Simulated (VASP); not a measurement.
Wanted: the native input for a VASP 6.6.1 run.

```
Task                   : electric field gradients
Functional             : r2SCAN
Potentials or basis    : VASP PAW PBE potentials, release 64 (Li_sv)
Cutoff                 : 520 eV
k mesh                 : 14 × 14 × 7
Occupations            : fermi-dirac, width 0.05 eV
Spin                   : no spin polarisation
Dipole correction      : no
Further INCAR settings : ALGO = Normal; EDIFF = 1e-08; NBANDS = 10
```

Crystal: Li.

```xyz
2
Lattice="2.9563 0.0000 0.0000 -1.4781 2.5602 0.0000 0.0000 0.0000 5.3127" Properties=species:S:1:pos:R:3 pbc="T T T"
Li    0.0000    1.7068    1.3282
Li    1.4781    0.8534    3.9845
```

This isn't the form of Li at room conditions, which is bcc.

This cell differs from its parent crystal: z stretched by +4 % at fixed volume.

The input as run:

POSCAR

```
Li
1.0
    2.9562510947      0.0000000000      0.0000000000
   -1.4781255473      2.5601885480      0.0000000000
    0.0000000000      0.0000000000      5.3126550880
Li
2
Direct
    0.3333333333      0.6666666667      0.2500000000
    0.6666666667      0.3333333333      0.7500000000
```

INCAR.step1

```
SYSTEM = Li
PREC = Accurate
ENCUT = 520
ISMEAR = -1
SIGMA = 0.05
LREAL = .False.
LASPH = .True.
NELM = 80
NBANDS = 10
GGA = PE
ALGO = Normal
EDIFF = 1E-4
LWAVE = .True.
LCHARG = .False.
```

INCAR.step2

```
SYSTEM = Li
PREC = Accurate
ENCUT = 520
EDIFF = 1E-8
ISMEAR = -1
SIGMA = 0.05
LREAL = .False.
LASPH = .True.
NELM = 80
ALGO = Normal
ISIF = 2
LWAVE = .False.
LCHARG = .False.
METAGGA = R2SCAN
LMIXTAU = .True.
LEFG = .True.
NBANDS = 10
ISTART = 1
```

KPOINTS

```
Automatic mesh
0
Gamma
  14 14 7
  0 0 0
```

Potentials or basis: VASP PAW PBE potentials, release 64 (Li_sv).

Run with:

```console
$ cat potpaw_PBE.64/Li_sv/POTCAR > POTCAR
$ cp INCAR.step1 INCAR
$ mpirun -np 1 vasp_std > vasp.out
$ cp INCAR.step2 INCAR
$ mpirun -np 1 vasp_std > vasp.out
```

It gave:

```yaml
Band_gap_on_the_k_mesh: zero (bands 3 and 4 overlap by 4.69 eV)
Largest_electric_field_gradient_by_atom: Li -0.5 V/Å²
```

Caveat: without QUAD_EFG the Cq values of the log hold for a quadrupole moment of 1 mb, not for the nuclei.

Run time: 110 s on 1 thread of Intel(R) Xeon(R) 6975P-C (Granite Rapids) (shared host), peak memory 0.17 GiB.
